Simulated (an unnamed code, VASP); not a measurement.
**Sc2GaN3: VASP beside the unnamed code**

```xyz
6
Lattice="2.5127 1.4507 4.0443 -2.5127 1.4507 4.0443 0.0000 -2.9014 4.0443" Properties=species:S:1:pos:R:3 pbc="T T T"
Sc    0.0000    0.0000    1.4991
Sc    0.0000    0.0000   10.6339
Ga    0.0000    0.0000    6.0665
N    -1.2563   -0.7254    4.0443
N     0.0000    1.4507    4.0443
N     1.2563   -0.7254    4.0443
```

Change from the starting cell: species swapped into the Eu2Al3Ag type (R-3m, No. 166).

Alike in both runs: task relaxation of cell and atoms; functional PBE; k mesh 6 × 6 × 6; occupations gaussian, width 0.1 eV; no spin polarisation.

```csv
,VASP,unnamed code
version,VASP 6.6.1,unnamed code
potentials or method,"VASP PAW PBE potentials, release 64 (Sc_sv, Ga_d, N)","scalar-relativistic, plane waves, PAW"
plane-wave cutoff (eV),600,420
valence electrons in the cell,50,50
```

VASP gave:

* gap on the k mesh at the Fermi level, each at its own relaxed structure (eV): none
* relaxed volume (Å³/atom): 13.09
* relaxed length of the cell vector where the two differ most in proportion (Å): 4.322

Task: Estimate the unnamed code's values.

Result: gap on the k mesh at the Fermi level, each at its own relaxed structure (eV): none; relaxed volume (Å³/atom): 13.04; relaxed length of the cell vector where the two differ most in proportion (Å): 4.317.

A gap of «none» marks a metal or a gap that the smearing closes.

Run times:

- unnamed code: 118 s of wall time on 1 thread of an Arm Neoverse V2, started by `dft run input.yaml --threads 1 --pin off --max-ram 2560MiB --backend cpu --events-out ev --progress --plain --runs-dir out`.

Each run was timed once on a shared host, so it is rough. The unnamed code's time covers its whole relaxation, of 16 steps. The unnamed code was a development build.
